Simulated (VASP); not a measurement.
Input of a VASP 6.6.1 run:

INCAR

```
PREC = Accurate ; ENCUT = 520
EDIFF = 1E-7 ; ISMEAR = 0
SIGMA = 0.1 ; LREAL = Auto
LASPH = True ; NELM = 100
ALGO = Normal ; ISIF = 2
LWAVE = False ; LCHARG = False
GGA = PE ; NBANDS = 32
```

File KPOINTS:

```
regular mesh
0
Gamma
  4 4 3
```

POSCAR

```
LiBe16
1.0
   -2.2900000000     -3.9663960000      0.0000000000
    3.4350000000     -1.9831980000      0.0000000000
    0.0000000000      0.0000000000      7.1768600000
Be Li
16 1
Direct
    0.7528385355      0.5231112799      0.0114832949
    0.4988233550      0.3335113488      0.2522714669
    0.7329507604      0.3588996336      0.5125071410
    0.4927823133      0.3631075684      0.7642021720
    0.5042880871      0.0185507189      0.0053311615
    0.2536495776      0.8543198057      0.2554696622
    0.5450424217     -0.0485030144      0.4936030520
    0.2583532531      0.8487915428      0.7695188425
    0.2543494692      0.5250364729      0.0117802214
    0.0068346462      0.3816754992      0.2604658583
    0.3268354120      0.5577790665      0.4985638566
   -0.0042995054      0.4144667053      0.7697285442
    0.0072619392      0.0311024282      0.0096341576
    0.7558090330      0.8661440133      0.2442034539
   -0.0502778808     -0.2495590530      0.5040229292
    0.7608387732      0.9185437527      0.7544713148
    0.1528039285      0.1481310033      0.5335804238
```

Potentials or basis: VASP PAW PBE potentials, release 64 (Be, Li_sv).

Run with:

```sh
$ cat potpaw_PBE.64/Be/POTCAR potpaw_PBE.64/Li_sv/POTCAR > POTCAR
$ mpirun -np 1 vasp_std > vasp.out
```

Predict the band gap on the k mesh.

zero (an odd number of electrons rules out a gap without spin polarisation).

Predict the largest force.

0.498 eV/Å.

Forces in eV/Å, atoms in the order of the input:
```
Be   0.054 -0.041 -0.074
Be   0.012 -0.022  0.065
Be   0.030  0.039  0.111
Be  -0.182  0.273  0.067
Be  -0.007 -0.087  0.067
Be  -0.032 -0.012 -0.010
Be   0.153 -0.072  0.120
Be  -0.005 -0.086 -0.121
Be   0.070 -0.081  0.017
Be   0.127 -0.025 -0.067
Be  -0.038 -0.118  0.191
Be  -0.087 -0.065 -0.068
Be   0.059 -0.119 -0.057
Be   0.075 -0.063  0.098
Be  -0.226  0.147 -0.029
Be  -0.199  0.045  0.046
Li   0.196  0.289 -0.355
```

Caveat: the k points lie up to 0.40 Å⁻¹ apart, too coarse for converged energies and pressures of a metal.

The PBE single point behind this (17 atoms in its input) took 98 s (wall time) on one MPI rank of Intel Xeon 6975P-C (Granite Rapids). The host was shared with other jobs.
